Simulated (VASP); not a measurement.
# GdO (F-43m) in VASP: a series of runs

Aim: see how the results for GdO move with the level of theory and the settings. Levels: PBE, PBEsol. Tasks: single point.

Program: VASP 6.6.1. These are calculated values, not measurements. Logs are shortened: lines on timing, memory, paths and dates and some standing lists are left out, and cuts for length are marked.

## 1. The cell of the first run

It takes space group F-43m (No. 216, cubic). Conventional cell: a = 5.400 Å, b = 5.400 Å, c = 5.400 Å, α = 90.00°, β = 90.00°, γ = 90.00°. Gd (site symmetry -43m) has 4 O at 2.34 Å within 3.1 Å. Within 3.1 Å of O (site symmetry -43m) lie 4 Gd at 2.34 Å.

## 2. Single point, PBE, non-collinear spin, typed start, spin-orbit coupling

INCAR

```
SYSTEM = GdO
PREC = Accurate
ENCUT = 520
EDIFF = 1E-6
ISMEAR = 1
SIGMA = 0.05
LREAL = .False.
LASPH = .True.
NELM = 150
ALGO = Normal
ISIF = 2
LWAVE = .False.
LCHARG = .False.
MAGMOM = 0 0 7 0 0 0
LORBIT = 11
LSORBIT = .True.
GGA_COMPAT = .False.
LORBMOM = .True.
LMAXMIX = 6
GGA = PE
NBANDS = 36
```

KPOINTS

```
regular mesh
0
Gamma
  7 7 7
  0 0 0
```

POSCAR

```
GdO
1.0
    0.0000000000      2.7000000000      2.7000000000
    2.7000000000      0.0000000000      2.7000000000
    2.7000000000      2.7000000000      0.0000000000
Gd O
1 1
Direct
    0.0000000000      0.0000000000      0.0000000000
    0.7500000000      0.7500000000      0.7500000000
```

Potentials or basis: VASP PAW PBE potentials, release 64 (Gd, O).

Command:

```bash
$ cat potpaw_PBE.64/Gd/POTCAR potpaw_PBE.64/O/POTCAR > POTCAR
$ mpirun -np 1 vasp_ncl > vasp.out
```

OUTCAR:

```text
SYSTEM = GdO
   PREC = Accurate
   ENCUT = 520
   EDIFF = 1E-6
   ISMEAR = 1
   LREAL = .False.
   LASPH = .True.
   NELM = 150
   ISIF = 2
   LORBIT = 11
   LSORBIT = .True.
   GGA = PE

 ion  position               nearest neighbor table
   1  0.000  0.000  0.000-   2 2.34   2 2.34   2 2.34   2 2.34
   2  0.750  0.750  0.750-   1 2.34   1 2.34   1 2.34   1 2.34

  LATTYP: Found a face centered cubic cell.
 ALAT       =     5.4000000000

  Lattice vectors:

 A1 = (   0.0000000000,   2.7000000000,   2.7000000000)
 A2 = (   2.7000000000,   0.0000000000,   2.7000000000)
 A3 = (   2.7000000000,   2.7000000000,   0.0000000000)

Analysis of symmetry for initial positions (statically):
=====================================================================
 Subroutine PRICEL returns:
 Original cell was already a primitive cell.

 Routine SETGRP: Setting up the symmetry group for a
 face centered cubic supercell.

 Subroutine GETGRP returns: Found 24 space group operations
 (whereof 24 operations were pure point group operations)
 out of a pool of 48 trial point group operations.

The static configuration has the point symmetry T_d .

Analysis of symmetry for dynamics (positions and initial velocities):
=====================================================================
 Subroutine PRICEL returns:
 Original cell was already a primitive cell.

 Routine SETGRP: Setting up the symmetry group for a
 face centered cubic supercell.

 Subroutine GETGRP returns: Found 24 space group operations
 (whereof 24 operations were pure point group operations)
 out of a pool of 48 trial point group operations.

The dynamic configuration has the point symmetry T_d .

Analysis of structural, dynamic, and magnetic symmetry:
=====================================================================
 Subroutine PRICEL returns:
 Original cell was already a primitive cell.

 Routine SETGRP: Setting up the symmetry group for a
 face centered cubic supercell.

 Subroutine GETGRP returns: Found  4 space group operations
 (whereof  4 operations were pure point group operations)
 out of a pool of 48 trial point group operations.

The overall configuration has the point symmetry S_4 .

 Subroutine INISYM returns: Found  4 space group operations
 (whereof  4 operations are pure point group operations),
 and found     1 'primitive' translations

----------------------------------------------------------------------------------------

                                     Primitive cell

  volume of cell :      39.3660

  direct lattice vectors                    reciprocal lattice vectors
     0.000000000  2.700000000  2.700000000    -0.185185185  0.185185185  0.185185185
     2.700000000  0.000000000  2.700000000     0.185185185 -0.185185185  0.185185185
     2.700000000  2.700000000  0.000000000     0.185185185  0.185185185 -0.185185185

  length of vectors
     3.818376618  3.818376618  3.818376618     0.320750150  0.320750150  0.320750150

  position of ions in fractional coordinates (direct lattice)
     0.000000000  0.000000000  0.000000000
     0.750000000  0.750000000  0.750000000

  ion indices of the primitive-cell ions
   primitive index   ion index
                 1           1
                 2           2

----------------------------------------------------------------------------------------

 KPOINTS: regular mesh

Automatic generation of k-mesh.
 Grid dimensions read from file:
 generate k-points for:    7    7    7

 Generating k-lattice:

  Cartesian coordinates                     Fractional coordinates (reciprocal lattice)
    -0.026455026  0.026455026  0.026455026     0.142857143  0.000000000  0.000000000
     0.026455026 -0.026455026  0.026455026     0.000000000  0.142857143  0.000000000
     0.026455026  0.026455026 -0.026455026     0.000000000  0.000000000  0.142857143

  Length of vectors
     0.045821450  0.045821450  0.045821450

  Shift w.r.t. Gamma in fractional coordinates (k-lattice)
     0.000000000  0.000000000  0.000000000

 Subroutine IBZKPT returns following result:
 ===========================================

 Found     88 irreducible k-points:

[... 44 lines left out ...]
   NELM   =    150;   NELMIN=  2; NELMDL= -5     # of ELM steps
   EDIFF  = 0.1E-05   stopping-criterion for ELM
   LREAL  =      F    real-space projection
   EDIFFG = 0.1E-04   stopping-criterion for IOM
   NSW    =      0    number of steps for IOM
   IBRION =     -1    ionic relax: 0-MD 1-quasi-New 2-CG
   NFREE  =      0    steps in history (QN), initial steepest desc. (CG)
   ISIF   =      2    stress and relaxation
   ISYM   =      2    0-nonsym 1-usesym 2-fastsym
   POTIM  = 0.5000    time-step for ionic-motion
   TEBEG  =    0.0;   TEEND  =   0.0 temperature during run
   PSTRESS=    0.0 pullay stress
   NELECT =      24.0000    total number of electrons
   NUPDOWN=      -1.0000    fix difference up-down
   EMIN   =  10.00;   EMAX   =-10.00  energy-range for DOS
   EFERMI =   0.00;   METHOD = LEGACY
   ISMEAR =     1;   SIGMA  =   0.05  broadening in eV -4-tet -1-fermi 0-gaus
   EFERMI_NEDOS =   21; number of points for ismear=-14 and -15
   IALGO  =     38    algorithm
   IMIX   =      4    mixing-type and parameters
     AMIX     =   0.40;   BMIX     =  1.00
     AMIX_MAG =   1.60;   BMIX_MAG =  1.00
  volume/ion in A,a.u.               =      19.68       132.83
  Fermi-wavevector in a.u.,A,eV,Ry     =   1.388156  2.623234 26.218100  1.926976
  Thomas-Fermi vector in A             =   2.512309
   LORBIT       =     11    0 simple, 1 ext, 2 COOP (PROOUT), +10 PAW based schemes
   GGA     = PE    functional components
   LHFCALC =     F    Hartree Fock is set to
   AEXX    =    0.0000 exact exchange contribution
   IVDW    =     0    specifies the selected vdW correction
   LEPSILON=     F    determine dielectric tensor
   LRPA    =     F    only Hartree local field effects (RPA)
 Methfessel and Paxton  Order N= 1 SIGMA  =   0.05
  energy-cutoff  :      520.00
  volume of cell :       39.37
 maximum number of plane-waves:      2146
   NGX = 15   NGY = 15   NGZ = 15

 number of electron      23.9999989 magnetization       0.0000000     -0.0000000      7.5094514

 number of electron      23.9999989 magnetization       0.0000000      0.0000000      7.5098242

 number of electron      23.9999989 magnetization      -0.0000000     -0.0000000      7.5099285

 Free energy of the ion-electron system (eV)
  ---------------------------------------------------
  ext. energy  EPLUGINS =         0.00000000
  ---------------------------------------------------
  free energy    TOTEN  =       -22.67094918 eV

  energy without entropy =      -22.67085962  energy(sigma->0) =      -22.67091932

 E-fermi :   4.1182     XC(G=0): -10.0857

 val. band max:        4.1167172639   @ k =   0.2857  -0.1429   0.0000
 cond. band min:       4.1210931131   @ k =   0.4286   0.2857   0.1429
 fundamental gap:      0.0043758491
 Fermi energy:         4.1182424184

 k-point     1 :       0.0000    0.0000    0.0000
  band No.  band energies     occupation
      1     -41.4155      1.00000
      2     -38.2717      1.00000
      3     -20.9465      1.00000
      4     -20.2215      1.00000
      5     -17.3840      1.00000
      6     -16.3013      1.00000
[... 925 lines left out ...]
     35       6.9710      0.00000
     36       7.5827      0.00000

 [... further k-points ...]
[... 5 lines left out ...]
  --------------------------------------------------------------------------------------
  -------------------------------------------------------------------------------------
  Total       -0.1461233     -0.1461233     -0.1367498      0.0000003      0.0000000      0.0000000
  in kB       -5.9471484     -5.9471484     -5.5656530      0.0000110      0.0000000      0.0000000
  external PRESSURE =      -5.8199832 kB  Pullay stress =       0.0000000 kB

 VOLUME and BASIS-vectors are now :
 -----------------------------------------------------------------------------
  energy-cutoff  :      520.00
  volume of cell :       39.37
      direct lattice vectors                 reciprocal lattice vectors
     0.000000000  2.700000000  2.700000000    -0.185185185  0.185185185  0.185185185
     2.700000000  0.000000000  2.700000000     0.185185185 -0.185185185  0.185185185
     2.700000000  2.700000000  0.000000000     0.185185185  0.185185185 -0.185185185

 POSITION                                       TOTAL-FORCE (eV/Angst)
 -----------------------------------------------------------------------------------
      0.00000      0.00000      0.00000         0.000000      0.000000      0.000000
      4.05000      4.05000      4.05000        -0.000000     -0.000000     -0.000000
 -----------------------------------------------------------------------------------
    total drift:                               -0.000000     -0.000000     -0.000000

  FREE ENERGIE OF THE ION-ELECTRON SYSTEM (eV)
  ---------------------------------------------------
  free  energy   TOTEN  =       -22.6709491754 eV

  energy  without entropy=      -22.6708596209  energy(sigma->0) =      -22.67091932

 orbital moment (x)

 # of ion     p       d       f       tot
 ------------------------------------------------
  1         0.000   0.000  -0.000   0.000
  2        -0.000   0.000   0.000  -0.000
 ------------------------------------------------
            0.000   0.000  -0.000   0.000

 orbital moment (y)

 # of ion     p       d       f       tot
 ------------------------------------------------
  1         0.000  -0.000   0.000   0.000
  2         0.000   0.000   0.000   0.000
 ------------------------------------------------
            0.000  -0.000   0.000   0.000

 orbital moment (z)

 # of ion     p       d       f       tot
 ------------------------------------------------
  1        -0.010  -0.011   0.145   0.124
  2        -0.000   0.000   0.000  -0.000
 ------------------------------------------------
           -0.010  -0.011   0.145   0.124

 Spin-Orbit-Coupling matrix elements

 Ion:    1  E_soc:     -1.2410777
 l=   1
     0.0000000    -0.1613578    -0.1608466
    -0.1613578     0.0000000    -0.1613578
    -0.1608466    -0.1613578     0.0000000
 l=   2
     0.0000000    -0.0001935     0.0000000    -0.0001935    -0.0012711
    -0.0001935     0.0000000    -0.0008998    -0.0003854    -0.0002720
     0.0000000    -0.0008998     0.0000000    -0.0008998     0.0000000
    -0.0001935    -0.0003854    -0.0008998     0.0000000    -0.0002720
    -0.0012711    -0.0002720     0.0000000    -0.0002720     0.0000000
 l=   3
     0.0000000    -0.0069656     0.0000000     0.0000000     0.0000000    -0.0066886    -0.0033365
    -0.0069656     0.0000000    -0.0105890     0.0000000    -0.0105890    -0.0067030    -0.0069656
     0.0000000    -0.0105890     0.0000000    -0.0261643    -0.0002525    -0.0107411     0.0000000
     0.0000000     0.0000000    -0.0261643     0.0000000    -0.0261643     0.0000000     0.0000000
     0.0000000    -0.0105890    -0.0002525    -0.0261643     0.0000000    -0.0107411     0.0000000
    -0.0066886    -0.0067030    -0.0107411     0.0000000    -0.0107411     0.0000000    -0.0066886
    -0.0033365    -0.0069656     0.0000000     0.0000000     0.0000000    -0.0066886     0.0000000

 Ion:    2  E_soc:     -0.0005722
 l=   1
     0.0000000    -0.0000898    -0.0001065
    -0.0000898     0.0000000    -0.0000898
    -0.0001065    -0.0000898     0.0000000
 l=   2
     0.0000000     0.0000000     0.0000000     0.0000000     0.0000000
     0.0000000     0.0000000     0.0000000     0.0000000     0.0000000
     0.0000000     0.0000000     0.0000000     0.0000000     0.0000000
     0.0000000     0.0000000     0.0000000     0.0000000     0.0000000
     0.0000000     0.0000000     0.0000000     0.0000000     0.0000000
 l=   3
     0.0000000     0.0000000     0.0000000     0.0000000     0.0000000     0.0000000     0.0000000
     0.0000000     0.0000000     0.0000000     0.0000000     0.0000000     0.0000000     0.0000000
     0.0000000     0.0000000     0.0000000     0.0000000     0.0000000     0.0000000     0.0000000
     0.0000000     0.0000000     0.0000000     0.0000000     0.0000000     0.0000000     0.0000000
     0.0000000     0.0000000     0.0000000     0.0000000     0.0000000     0.0000000     0.0000000
     0.0000000     0.0000000     0.0000000     0.0000000     0.0000000     0.0000000     0.0000000
     0.0000000     0.0000000     0.0000000     0.0000000     0.0000000     0.0000000     0.0000000

 total charge

# of ion       s       p       d       f       tot
--------------------------------------------------
    1        2.033   5.654   0.474   7.076  15.237
    2        1.569   3.426   0.000   0.000   4.995
--------------------------------------------------
tot          3.602   9.080   0.474   7.076  20.232

 magnetization (x)

# of ion       s       p       d       f       tot
--------------------------------------------------
    1        0.000   0.000   0.000   0.000   0.000
    2        0.000   0.000   0.000   0.000   0.000
--------------------------------------------------
tot          0.000   0.000   0.000   0.000   0.000

 magnetization (y)

# of ion       s       p       d       f       tot
--------------------------------------------------
    1        0.000   0.000   0.000   0.000   0.000
    2        0.000   0.000   0.000   0.000   0.000
--------------------------------------------------
tot          0.000   0.000   0.000   0.000   0.000

 magnetization (z)

# of ion       s       p       d       f       tot
--------------------------------------------------
    1        0.001  -0.052   0.177   6.698   6.824
    2        0.003  -0.019   0.000   0.000  -0.016
--------------------------------------------------
tot          0.004  -0.071   0.177   6.698   6.808
```

Run time: 24 min. Hardware: 1 thread of Intel Xeon 8259CL, shared host; peak memory 0.39 GiB.

Results:

```yaml
Free_energy: -22.6709 eV
Pressure: -0.6 GPa
Net_moment: 7.51 μB per cell
Valence_electrons_inside_the_program's_atomic_spheres: Gd 15.24; O 5.00
```

Moments on the atoms (μB; x, y, z):
```
Gd   0.00  0.00  6.82
O    0.00  0.00 -0.02
```

Caveat: a cell with one magnetic atom can't hold antiferromagnetic order, which such compounds often take; semilocal functionals describe open f shells poorly, which spoils levels, moments and volumes. The state reached can hang on the start; a lower one may exist.

[end of part 1 of 2]
